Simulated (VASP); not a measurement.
# Ta in VASP: notebook

Runs on Ta. Level: PBEsol. Tasks: single point.

Everything below comes from runs of VASP 6.6.1. Logs are shortened: lines on timing, memory, paths and dates and some standing lists are left out, and cuts for length are marked.

### 1 The cell of the first run

Symmetry: I4/mmm, No. 139, tetragonal system. The conventional cell has a = 2.935 Å, b = 2.935 Å, c = 4.466 Å, α = 90.00°, β = 90.00°, γ = 90.00°. Ta (site symmetry 4/mmm) has 12 Ta at 2.94 to 3.05 Å within 3.9 Å.

### 2 Single point, PBEsol

INCAR

```
ALGO = Normal
EDIFF = 1E-6
ENCUT = 500
GGA = PS
GGA_COMPAT = F
ISIF = 2
ISMEAR = 0
LASPH = T
LCHARG = T
LELF = T
LREAL = F
LVHAR = T
LWAVE = F
NBANDS = 12
NELM = 120
PREC = Accurate
SIGMA = 0.1
```

KPOINTS

```
k-points
0
Gamma
  8 8 8
```

POSCAR

```
Ta
1.0
   -1.4676319029      1.4676319029      2.2327878402
    1.4676319029     -1.4676319029      2.2327878402
    1.4676319029      1.4676319029     -2.2327878402
Ta
1
Direct
    0.0000000000      0.0000000000      0.0000000000
```

Potentials or basis: VASP PAW PBE potentials, release 64 (Ta_pv).

Run with:

```sh
cat potpaw_PBE.64/Ta_pv/POTCAR > POTCAR
mpirun -np 1 vasp_std > vasp.out
```

OUTCAR:

```text
EDIFF = 1E-6
   ENCUT = 500
   GGA = PS
   ISIF = 2
   ISMEAR = 0
   LASPH = T
   LREAL = F
   NELM = 120
   PREC = Accurate

 ion  position               nearest neighbor table
   1  0.000  0.000  0.000-

  LATTYP: Found a body centered tetragonal cell.
 ALAT       =     2.9352638058
 C/A-ratio  =     1.5213541187

  Lattice vectors:

 A1 = (  -1.4676319029,   1.4676319029,   2.2327878402)
 A2 = (   1.4676319029,  -1.4676319029,   2.2327878402)
 A3 = (   1.4676319029,   1.4676319029,  -2.2327878402)

Analysis of symmetry for initial positions (statically):
=====================================================================
 Subroutine PRICEL returns:
 Original cell was already a primitive cell.

 Routine SETGRP: Setting up the symmetry group for a
 body centered tetragonal supercell.

 Subroutine GETGRP returns: Found 16 space group operations
 (whereof 16 operations were pure point group operations)
 out of a pool of 16 trial point group operations.

The static configuration has the point symmetry D_4h.

Analysis of symmetry for dynamics (positions and initial velocities):
=====================================================================
 Subroutine PRICEL returns:
 Original cell was already a primitive cell.

 Routine SETGRP: Setting up the symmetry group for a
 body centered tetragonal supercell.

 Subroutine GETGRP returns: Found 16 space group operations
 (whereof 16 operations were pure point group operations)
 out of a pool of 16 trial point group operations.

The dynamic configuration has the point symmetry D_4h.

 Subroutine INISYM returns: Found 16 space group operations
 (whereof 16 operations are pure point group operations),
 and found     1 'primitive' translations

----------------------------------------------------------------------------------------

                                     Primitive cell

  volume of cell :      19.2372

  direct lattice vectors                    reciprocal lattice vectors
    -1.467631903  1.467631903  2.232787840     0.000000000  0.340684881  0.223935293
     1.467631903 -1.467631903  2.232787840     0.340684881  0.000000000  0.223935293
     1.467631903  1.467631903 -2.232787840     0.340684881  0.340684881  0.000000000

  length of vectors
     3.048479678  3.048479678  3.048479678     0.407692536  0.407692536  0.481801179

  position of ions in fractional coordinates (direct lattice)
     0.000000000  0.000000000  0.000000000

  ion indices of the primitive-cell ions
   primitive index   ion index
                 1           1

----------------------------------------------------------------------------------------

 KPOINTS: k-points

Automatic generation of k-mesh.
 Grid dimensions read from file:
 generate k-points for:    8    8    8

 Generating k-lattice:

  Cartesian coordinates                     Fractional coordinates (reciprocal lattice)
     0.000000000  0.042585610  0.027991912     0.125000000  0.000000000 -0.000000000
     0.042585610  0.000000000  0.027991912     0.000000000  0.125000000 -0.000000000
     0.042585610  0.042585610  0.000000000     0.000000000  0.000000000  0.125000000

  Length of vectors
     0.050961567  0.050961567  0.060225147

  Shift w.r.t. Gamma in fractional coordinates (k-lattice)
     0.000000000  0.000000000  0.000000000

 Subroutine IBZKPT returns following result:
 ===========================================

 Found     59 irreducible k-points:

 Following reciprocal coordinates:
            Coordinates               Weight
  0.000000  0.000000  0.000000      1.000000
  0.125000  0.000000 -0.000000      8.000000
  0.250000  0.000000 -0.000000      8.000000
  0.375000  0.000000 -0.000000      8.000000
  0.500000  0.000000 -0.000000      4.000000
  0.125000  0.125000 -0.000000      8.000000
[... 16 lines left out ...]
  0.250000  0.125000  0.125000     16.000000
  0.375000  0.125000  0.125000      8.000000
 [... further k-points ...]
   k-points           NKPTS =     59   k-points in BZ     NKDIM =     59   number of bands    NBANDS=     12
   number of dos      NEDOS =    301   number of ions     NIONS =      1
   total plane-waves  NPLWV =  13824
   dimension x,y,z NGX =    24 NGY =   24 NGZ =   24
   dimension x,y,z NGXF=    48 NGYF=   48 NGZF=   48
   ions per type =               1
   NGX,Y,Z   is equivalent  to a cutoff of  13.09, 13.09, 13.09 a.u.
   NGXF,Y,Z  is equivalent  to a cutoff of  26.18, 26.18, 26.18 a.u.
 SYSTEM =  unknown system
   PREC   = accura    normal or accurate (medium, high low for compatibility)
   ISTART =      0    job   : 0-new  1-cont  2-samecut
   ICHARG =      2    charge: 1-file 2-atom 10-const
   ISPIN  =      1    spin polarized calculation?
   LNONCOLLINEAR =      F non collinear calculations
   LSORBIT =      F    spin-orbit coupling
   LASPH  =      T    aspherical Exc in radial PAW
   ENCUT  =  500.0 eV  36.75 Ry    6.06 a.u.   5.56  5.56  5.56*2*pi/ulx,y,z
   NELM   =    120;   NELMIN=  2; NELMDL= -5     # of ELM steps
   EDIFF  = 0.1E-05   stopping-criterion for ELM
   LREAL  =      F    real-space projection
   EDIFFG = 0.1E-04   stopping-criterion for IOM
   NSW    =      0    number of steps for IOM
   IBRION =     -1    ionic relax: 0-MD 1-quasi-New 2-CG
   NFREE  =      0    steps in history (QN), initial steepest desc. (CG)
   ISIF   =      2    stress and relaxation
   ISYM   =      2    0-nonsym 1-usesym 2-fastsym
   POTIM  = 0.5000    time-step for ionic-motion
   TEBEG  =    0.0;   TEEND  =   0.0 temperature during run
   PSTRESS=    0.0 pullay stress
   NELECT =      11.0000    total number of electrons
   NUPDOWN=      -1.0000    fix difference up-down
   EMIN   =  10.00;   EMAX   =-10.00  energy-range for DOS
   EFERMI =   0.00;   METHOD = LEGACY
   ISMEAR =     0;   SIGMA  =   0.10  broadening in eV -4-tet -1-fermi 0-gaus
   EFERMI_NEDOS =   21; number of points for ismear=-14 and -15
   IALGO  =     38    algorithm
   IMIX   =      4    mixing-type and parameters
     AMIX     =   0.40;   BMIX     =  1.00
     AMIX_MAG =   1.60;   BMIX_MAG =  1.00
  volume/ion in A,a.u.               =      19.24       129.82
  Fermi-wavevector in a.u.,A,eV,Ry     =   1.358809  2.567777 25.121286  1.846362
  Thomas-Fermi vector in A             =   2.485611
   LORBIT       =      0    0 simple, 1 ext, 2 COOP (PROOUT), +10 PAW based schemes
   GGA     = PS    functional components
   LHFCALC =     F    Hartree Fock is set to
   AEXX    =    0.0000 exact exchange contribution
   IVDW    =     0    specifies the selected vdW correction
   LEPSILON=     F    determine dielectric tensor
   LRPA    =     F    only Hartree local field effects (RPA)
 non-spin polarized calculation
 Gauss-broadening in eV      SIGMA  =   0.10
  energy-cutoff  :      500.00
  volume of cell :       19.24
 maximum number of plane-waves:       505
 NGX is ok and might be reduce to    24
   NGX = 11   NGY = 11   NGZ = 11

 number of electron      11.0000001 magnetization

 Free energy of the ion-electron system (eV)
  ---------------------------------------------------
  ext. energy  EPLUGINS =         0.00000000
  ---------------------------------------------------
  free energy    TOTEN  =       -12.26921989 eV

  energy without entropy =      -12.26113826  energy(sigma->0) =      -12.26517907

 E-fermi :   5.1334     XC(G=0): -12.3974

 val. band max:        5.1177664744   @ k =   0.3750   0.1250   0.1250
 cond. band min:       5.1403230543   @ k =   0.5000   0.2500   0.1250
 fundamental gap:      0.0225565799
 Fermi energy:         5.1333512088

 k-point     1 :       0.0000    0.0000    0.0000
  band No.  band energies     occupation
      1     -28.5212      2.00000
      2     -28.5023      2.00000
      3     -28.5023      2.00000
      4      -2.8675      2.00000
      5       5.0039      1.93296
      6       5.9618      0.00000
      7       5.9618      0.00000
      8       7.7598      0.00000
      9       9.1302      0.00000
     10      17.6924      0.00000
     11      19.1812      0.00000
     12      21.0123      0.00000

 k-point     2 :       0.1250    0.0000   -0.0000
  band No.  band energies     occupation
      1     -28.6553      2.00000
      2     -28.5412      2.00000
      3     -28.5139      2.00000
      4      -2.2733      2.00000
      5       4.9784      1.97159
      6       5.7320      0.00000
      7       6.2292      0.00000
      8       7.6767      0.00000
      9       8.8098      0.00000
     10      18.8064      0.00000
     11      19.1784      0.00000
     12      20.3008      0.00000

 k-point     3 :       0.2500    0.0000   -0.0000
  band No.  band energies     occupation
      1     -28.9988      2.00000
      2     -28.6019      2.00000
      3     -28.5416      2.00000
      4      -0.8171      2.00000
      5       4.5061      2.00000
      6       5.5307      0.00000
      7       6.4847      0.00000
      8       8.3375      0.00000
      9       8.7451      0.00000
     10      17.6453      0.00000
     11      19.1830      0.00000
     12      21.0642      0.00000

 k-point     4 :       0.3750    0.0000   -0.0000
  band No.  band energies     occupation
      1     -29.3263      2.00000
      2     -28.6615      2.00000
      3     -28.5691      2.00000
      4       0.3834      2.00000
      5       4.8745      1.99975
      6       5.1734      0.57122
      7       6.1091      0.00000
      8       9.7951      0.00000
      9       9.9865      0.00000
     10      15.8796      0.00000
     11      18.5773      0.00000
     12      19.2044      0.00000

 k-point     5 :       0.5000    0.0000   -0.0000
  band No.  band energies     occupation
      1     -29.4576      2.00000
      2     -28.6860      2.00000
      3     -28.5804      2.00000
      4       0.6461      2.00000
      5       4.9111      1.99833
      6       5.8024      0.00000
      7       5.8870      0.00000
      8      10.4974      0.00000
      9      10.9849      0.00000
     10      14.8745      0.00000
     11      17.0827      0.00000
     12      19.1911      0.00000
[... 228 lines left out ...]
      1     -29.4052      2.00000
      2     -28.9665      2.00000
      3     -28.8130      2.00000
      4       0.9340      2.00000
      5       1.9343      2.00000
      6       8.3832      0.00000
      7      10.5637      0.00000
      8      10.8727      0.00000
      9      11.9579      0.00000
     10      15.2800      0.00000
     11      16.1141      0.00000
     12      17.3537      0.00000

 k-point    22 :       0.1250    0.1250    0.1250
  band No.  band energies     occupation
      1     -29.0590      2.00000
      2     -28.7918      2.00000
      3     -28.6413      2.00000
      4       0.4763      2.00000
      5       3.7875      2.00000
      6       5.3958      0.00021
      7       7.1219      0.00000
      8       7.3462      0.00000
      9      10.2196      0.00000
     10      19.0196      0.00000
     11      19.2831      0.00000
     12      21.8364      0.00000

 k-point    23 :       0.2500    0.1250    0.1250
  band No.  band energies     occupation
      1     -29.2522      2.00000
      2     -28.8789      2.00000
      3     -28.7001      2.00000
      4       1.7408      2.00000
      5       3.7148      2.00000
      6       4.6152      2.00000
      7       6.7642      0.00000
      8       9.2952      0.00000
      9      11.5405      0.00000
     10      16.3715      0.00000
     11      19.1904      0.00000
     12      20.6299      0.00000

 k-point    24 :       0.3750    0.1250    0.1250
  band No.  band energies     occupation
      1     -29.3421      2.00000
      2     -28.8921      2.00000
      3     -28.7350      2.00000
      4       2.1173      2.00000
      5       3.4586      2.00000
      6       5.1178      1.17444
      7       6.5363      0.00000
      8      10.1863      0.00000
      9      12.6485      0.00000
     10      14.1918      0.00000
     11      19.1870      0.00000
     12      20.7357      0.00000

 [... further k-points ...]
[... 5 lines left out ...]
  --------------------------------------------------------------------------------------
  -------------------------------------------------------------------------------------
  Total       -1.3933713     -1.3933713     -0.7985705      0.0000000     -0.0000000     -0.0000000
  in kB     -116.0474810   -116.0474810    -66.5092609      0.0000000     -0.0000000     -0.0000000
  external PRESSURE =     -99.5347409 kB  Pullay stress =       0.0000000 kB

 VOLUME and BASIS-vectors are now :
 -----------------------------------------------------------------------------
  energy-cutoff  :      500.00
  volume of cell :       19.24
      direct lattice vectors                 reciprocal lattice vectors
    -1.467631903  1.467631903  2.232787840     0.000000000  0.340684881  0.223935293
     1.467631903 -1.467631903  2.232787840     0.340684881  0.000000000  0.223935293
     1.467631903  1.467631903 -2.232787840     0.340684881  0.340684881  0.000000000

 POSITION                                       TOTAL-FORCE (eV/Angst)
 -----------------------------------------------------------------------------------
      0.00000      0.00000      0.00000        -0.000000      0.000000      0.000000
 -----------------------------------------------------------------------------------
    total drift:                                0.000000      0.000000      0.000000

  FREE ENERGIE OF THE ION-ELECTRON SYSTEM (eV)
  ---------------------------------------------------
  free  energy   TOTEN  =       -12.2692198854 eV

  energy  without entropy=      -12.2611382559  energy(sigma->0) =      -12.26517907
```

Run time: 17 s. Hardware: 1 thread of AMD EPYC 7R43 (Zen 3), shared host; peak memory 0.11 GiB.

Results:

| Item | Value |
| --- | --- |
| Free energy | -12.2692 eV |
| Pressure | -10.0 GPa |
| Band gap on the k mesh | zero (an odd number of electrons rules out a gap without spin polarisation) |

Caveat: the cell stands under tension; the PAW data sets were made with another functional, which shifts forces and pressure a little; spin-orbit coupling is left out, which moves the levels of the heavy elements.

### 3 Single point, PBEsol

This run uses another cell than the first one, of 18.24 Å³/atom.

INCAR

```
ALGO     = Normal         # electronic algorithm
EDIFF    = 1E-6           # SCF threshold, eV
ENCUT    = 500            # plane-wave cutoff, eV
GGA      = PS             # functional
GGA_COMPAT= F            
ISIF     = 2              # what is computed and relaxed
ISMEAR   = 0              # smearing method
LASPH    = T              # aspherical terms in the spheres
LCHARG   = F              # write CHGCAR
LREAL    = F              # projectors in reciprocal space
LWAVE    = F              # write WAVECAR
NBANDS   = 12             # bands
NELM     = 120            # most SCF steps
PREC     = Accurate       # precision mode
SIGMA    = 0.1            # smearing width, eV
```

KPOINTS

```
k-points
0
Gamma
  9 9 9
```

POSCAR

```
Ta
1.0
    1.4782023877      0.8534405464      2.4093857871
   -1.4782023877      0.8534405464      2.4093857871
    0.0000000000     -1.7068810929      2.4093857871
Ta
1
Direct
    0.0000000000      0.0000000000      0.0000000000
```

Potentials or basis: VASP PAW PBE potentials, release 64 (Ta_pv).

Run with:

```sh
cat potpaw_PBE.64/Ta_pv/POTCAR > POTCAR
mpirun -np 1 vasp_std > vasp.out
```

It took 18 s on 1 thread of AMD EPYC 7R43 (Zen 3), shared host; peak memory 0.12 GiB.

The run converged. Its results:

- Free energy: -12.3073 eV
- Pressure: 0.1 GPa
- Band gap on the k mesh: zero (an odd number of electrons rules out a gap without spin polarisation)

Stress tensor (GPa, compression positive):
```
0.05 0.00 0.00
0.00 0.05 0.00
0.00 0.00 0.23
```

Levels at points of the mesh, in eV from the Fermi level:
```tsv
k point	band 2	band 3	band 4	band 5	band 6	band 7	band 8	band 9
(0.00, 0.00, 0.00)	-33.49	-33.48	-8.27	0.41	0.41	0.44	3.53	3.53
```

Caveat: the PAW data sets were made with another functional, which shifts forces and pressure a little; spin-orbit coupling is left out, which moves the levels of the heavy elements.

The gap in the log of VASP goes by the Fermi energy; the results here count the filled bands.